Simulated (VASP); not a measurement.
# SbW2 (Fm-3m) in VASP: single point with PBE

Aim: the single point of SbW2 with PBE.

Program: VASP 6.6.1. These are calculated values, not measurements. Logs are shortened: lines on timing, memory, paths and dates and some standing lists are left out, and cuts for length are marked.

## 1. The cell of the first run

The structure is cubic, space group Fm-3m (No. 225). Conventional cell: a = 6.327 Å, b = 6.327 Å, c = 6.327 Å, α = 90.00°, β = 90.00°, γ = 90.00°. Sb (site symmetry m-3m) has 8 W at 2.74 Å within 3.6 Å. Within 3.6 Å of W (site symmetry -43m) lie 4 Sb at 2.74 Å and 6 W at 3.16 Å.

The cell was generated, and may not be a known phase.

## 2. Single point, PBE

The input, INCAR:

```
SYSTEM = SbW2
ALGO = Normal
EDIFF = 1E-6
ENCUT = 500
GGA = PE
GGA_COMPAT = .FALSE.
ISIF = 2
ISMEAR = 0
LASPH = .TRUE.
LCHARG = .FALSE.
LREAL = .FALSE.
LWAVE = .FALSE.
NBANDS = 24
NELM = 120
PREC = Accurate
SIGMA = 0.1
```

The input, KPOINTS:

```
k-points
0
G
  6 6 6
  0 0 0
```

The input, POSCAR:

```
SbW2
1.0
    0.0000000000      3.1634472000      3.1634472000
    3.1634472000      0.0000000000      3.1634472000
    3.1634472000      3.1634472000      0.0000000000
Sb W
1 2
Direct
    0.5000000000      0.5000000000      0.5000000000
    0.2500000000      0.2500000000      0.2500000000
    0.7500000000      0.7500000000      0.7500000000
```

Potentials or basis: VASP PAW PBE potentials, release 64 (Sb, W_sv).

Run with:

```bash
$ cat potpaw_PBE.64/Sb/POTCAR potpaw_PBE.64/W_sv/POTCAR > POTCAR
$ mpirun -np 1 vasp_std > vasp.out
```

OUTCAR:

```text
SYSTEM = SbW2
   EDIFF = 1E-6
   ENCUT = 500
   GGA = PE
   ISIF = 2
   ISMEAR = 0
   LASPH = .TRUE.
   LREAL = .FALSE.
   NELM = 120
   PREC = Accurate

 ion  position               nearest neighbor table
   1  0.500  0.500  0.500-   2 2.74   2 2.74   2 2.74   3 2.74   3 2.74   3 2.74   3 2.74   2 2.74

   2  0.250  0.250  0.250-   1 2.74   1 2.74   1 2.74   1 2.74   3 3.16   3 3.16   3 3.16   3 3.16
                             3 3.16   3 3.16
   3  0.750  0.750  0.750-   1 2.74   1 2.74   1 2.74   1 2.74   2 3.16   2 3.16   2 3.16   2 3.16
                             2 3.16   2 3.16

  LATTYP: Found a face centered cubic cell.
 ALAT       =     6.3268944000

  Lattice vectors:

 A1 = (   0.0000000000,   3.1634472000,   3.1634472000)
 A2 = (   3.1634472000,   0.0000000000,   3.1634472000)
 A3 = (   3.1634472000,   3.1634472000,   0.0000000000)

Analysis of symmetry for initial positions (statically):
=====================================================================
 Subroutine PRICEL returns:
 Original cell was already a primitive cell.

 Routine SETGRP: Setting up the symmetry group for a
 face centered cubic supercell.

 Subroutine GETGRP returns: Found 48 space group operations
 (whereof 48 operations were pure point group operations)
 out of a pool of 48 trial point group operations.

The static configuration has the point symmetry O_h .

Analysis of symmetry for dynamics (positions and initial velocities):
=====================================================================
 Subroutine PRICEL returns:
 Original cell was already a primitive cell.

 Routine SETGRP: Setting up the symmetry group for a
 face centered cubic supercell.

 Subroutine GETGRP returns: Found 48 space group operations
 (whereof 48 operations were pure point group operations)
 out of a pool of 48 trial point group operations.

The dynamic configuration has the point symmetry O_h .

 Subroutine INISYM returns: Found 48 space group operations
 (whereof 48 operations are pure point group operations),
 and found     1 'primitive' translations

----------------------------------------------------------------------------------------

                                     Primitive cell

  volume of cell :      63.3158

  direct lattice vectors                    reciprocal lattice vectors
     0.000000000  3.163447200  3.163447200    -0.158055428  0.158055428  0.158055428
     3.163447200  0.000000000  3.163447200     0.158055428 -0.158055428  0.158055428
     3.163447200  3.163447200  0.000000000     0.158055428  0.158055428 -0.158055428

[... 76 lines left out ...]
   EDIFF  = 0.1E-05   stopping-criterion for ELM
   LREAL  =      F    real-space projection
   EDIFFG = 0.1E-04   stopping-criterion for IOM
   NSW    =      0    number of steps for IOM
   IBRION =     -1    ionic relax: 0-MD 1-quasi-New 2-CG
   NFREE  =      0    steps in history (QN), initial steepest desc. (CG)
   ISIF   =      2    stress and relaxation
   ISYM   =      2    0-nonsym 1-usesym 2-fastsym
   POTIM  = 0.5000    time-step for ionic-motion
   TEBEG  =    0.0;   TEEND  =   0.0 temperature during run
   PSTRESS=    0.0 pullay stress
   NELECT =      33.0000    total number of electrons
   NUPDOWN=      -1.0000    fix difference up-down
   EMIN   =  10.00;   EMAX   =-10.00  energy-range for DOS
   EFERMI =   0.00;   METHOD = LEGACY
   ISMEAR =     0;   SIGMA  =   0.10  broadening in eV -4-tet -1-fermi 0-gaus
   EFERMI_NEDOS =   21; number of points for ismear=-14 and -15
   IALGO  =     38    algorithm
   IMIX   =      4    mixing-type and parameters
     AMIX     =   0.40;   BMIX     =  1.00
     AMIX_MAG =   1.60;   BMIX_MAG =  1.00
  volume/ion in A,a.u.               =      21.11       142.43
  Fermi-wavevector in a.u.,A,eV,Ry     =   1.317475  2.489666 23.616164  1.735739
  Thomas-Fermi vector in A             =   2.447513
   LORBIT       =      0    0 simple, 1 ext, 2 COOP (PROOUT), +10 PAW based schemes
   GGA     = PE    functional components
   LHFCALC =     F    Hartree Fock is set to
   AEXX    =    0.0000 exact exchange contribution
   IVDW    =     0    specifies the selected vdW correction
   LEPSILON=     F    determine dielectric tensor
   LRPA    =     F    only Hartree local field effects (RPA)
 non-spin polarized calculation
 Gauss-broadening in eV      SIGMA  =   0.10
  energy-cutoff  :      500.00
  volume of cell :       63.32
 maximum number of plane-waves:      1639
 NGX is ok and might be reduce to    36

 number of electron      33.0000003 magnetization

 Free energy of the ion-electron system (eV)
  ---------------------------------------------------
  ext. energy  EPLUGINS =         0.00000000
  ---------------------------------------------------
  free energy    TOTEN  =       -25.55219761 eV

  energy without entropy =      -25.53021850  energy(sigma->0) =      -25.54120806

 E-fermi :   9.0027     XC(G=0): -11.6030

 val. band max:        8.9046821426   @ k =  -0.3333   0.3333   0.1667
 cond. band min:       9.0183028715   @ k =   0.3333   0.1667   0.0000
 fundamental gap:      0.1136207290
 Fermi energy:         9.0027481909

 k-point     1 :       0.0000    0.0000    0.0000
  band No.  band energies     occupation
      1     -65.1234      2.00000
      2     -65.0974      2.00000
      3     -29.4057      2.00000
      4     -29.4057      2.00000
      5     -29.4057      2.00000
      6     -29.2367      2.00000
[... 421 lines left out ...]
     23      14.7502      0.00000
     24      15.8859      0.00000

------------------------ aborting loop because EDIFF is reached ----------------------------------------

  FORCE on cell =-STRESS in cart. coord.  units (eV):
  Direction    XX          YY          ZZ          XY          YZ          ZX
  --------------------------------------------------------------------------------------
  -------------------------------------------------------------------------------------
  Total       -1.8516471     -1.8516471     -1.8516471     -0.0000000     -0.0000000     -0.0000000
  in kB      -46.8551179    -46.8551179    -46.8551179     -0.0000000     -0.0000000     -0.0000000
  external PRESSURE =     -46.8551179 kB  Pullay stress =       0.0000000 kB

 VOLUME and BASIS-vectors are now :
 -----------------------------------------------------------------------------
  energy-cutoff  :      500.00
  volume of cell :       63.32
      direct lattice vectors                 reciprocal lattice vectors
     0.000000000  3.163447200  3.163447200    -0.158055428  0.158055428  0.158055428
     3.163447200  0.000000000  3.163447200     0.158055428 -0.158055428  0.158055428
     3.163447200  3.163447200  0.000000000     0.158055428  0.158055428 -0.158055428

 POSITION                                       TOTAL-FORCE (eV/Angst)
 -----------------------------------------------------------------------------------
      3.16345      3.16345      3.16345         0.000000      0.000000      0.000000
      1.58172      1.58172      1.58172         0.000000     -0.000000     -0.000000
      4.74517      4.74517      4.74517        -0.000000     -0.000000     -0.000000
 -----------------------------------------------------------------------------------
    total drift:                                0.000000      0.000000      0.000000

  FREE ENERGIE OF THE ION-ELECTRON SYSTEM (eV)
  ---------------------------------------------------
  free  energy   TOTEN  =       -25.5521976101 eV

  energy  without entropy=      -25.5302185047  energy(sigma->0) =      -25.54120806
```

stdout:

```text
POSCAR found type information on POSCAR SbW
 POSCAR found :  2 types and       3 ions
 scaLAPACK will be used
 LDA part: xc-table for (Slater+PW92), standard interpolation
 POSCAR, INCAR and KPOINTS ok, starting setup
 FFT: planning ... GRIDC
 FFT: planning ... GRID_SOFT
 FFT: planning ... GRID
 WAVECAR not read
 entering main loop
```

Run time: 26 s. Hardware: 1 thread of Intel Xeon (Emerald Rapids), shared host; peak memory 0.2 GiB.

Results:

| Property | Result |
| --- | --- |
| Free energy | -25.5522 eV |
| Pressure | -4.7 GPa |
| Band gap on the k mesh | zero (an odd number of electrons rules out a gap without spin polarisation) |

Levels at points of the mesh, in eV from the Fermi level:
| k point | band 14 | band 15 | band 16 | band 17 | band 18 | band 19 |
| --- | --- | --- | --- | --- | --- | --- |
| (0.00, 0.00, 0.00) | -2.95 | 0.68 | 1.55 | 1.55 | 1.55 | 3.34 |
| (0.50, 0.00, 0.00) | -1.42 | -0.88 | -0.88 | -0.48 | -0.48 | -0.34 |
| (0.50, 0.50, 0.00) | -2.68 | -2.41 | 0.05 | 0.05 | 0.37 | 0.37 |

Caveat: the cell stands under tension; spin-orbit coupling is left out, which moves the levels of the heavy elements.

The gap in the log of VASP goes by the Fermi energy; the results here count the filled bands.